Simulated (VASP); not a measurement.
Set up this calculation in VASP 6.6.1, as the native input.

* Task: single point
* Functional: PBE
* Potentials or basis: VASP PAW PBE potentials, release 64 (Ga_d, N)
* Cutoff: 520 eV
* k mesh: 6 × 6 × 6
* Occupations: gaussian, width 0.05 eV
* Spin: no spin polarisation
* Dipole correction: no
* Further INCAR settings: ALGO = Normal; EDIFF = 1e-06; NBANDS = 46

The structure of GaN lies in POSCAR:

```
GaN
1.0
    4.5928821551      0.0496639867      0.1076063776
   -0.0496639867     -4.3919186584      0.0117939877
   -0.1076063776      0.0117939877     -4.3190997835
Ga N
4 4
Direct
    0.0133930769      0.4816930626      0.4993167219
    0.5003605116     -0.0240879832      0.5056317264
    0.4841332451      0.4932495469      0.0103906259
   -0.0081759827      0.0139441727     -0.0010082959
    0.7268220393      0.7657158745      0.7229521161
    0.2540441989      0.2664947245      0.7484897618
    0.2773872869      0.7563659850      0.2503335895
    0.7520356239      0.2466246169      0.2638937542
```

This cell differs from its parent crystal: atoms moved at random and the cell strained at random.

These files were run (other wordings do the same):

INCAR

```
PREC = Accurate
ENCUT = 520
EDIFF = 1E-6
ISMEAR = 0
SIGMA = 0.05
LREAL = F
LASPH = T
NELM = 100
ALGO = Normal
ISIF = 2
LWAVE = F
LCHARG = F
GGA = PE
NBANDS = 46
```

KPOINTS

```
Automatic mesh
0
Gamma
  6 6 6
```

Potentials or basis: VASP PAW PBE potentials, release 64 (Ga_d, N).

The run is started by

```console
$ cat potpaw_PBE.64/Ga_d/POTCAR potpaw_PBE.64/N/POTCAR > POTCAR
$ mpirun -np 1 vasp_std > vasp.out
```

It gave:

The pressure is 24.0 GPa. The largest force is 7.970 eV/Å. The band gap on the k mesh is 1.78 eV, direct.

Caveat: the cell differs from its parent crystal (atoms moved at random and the cell strained at random); forces of over 1 eV/Å act on the atoms, so gaps and moduli don't describe the material at rest.

Run time: 7.1 min on 1 thread of Intel Xeon 6975P-C (shared host), peak memory 0.42 GiB.
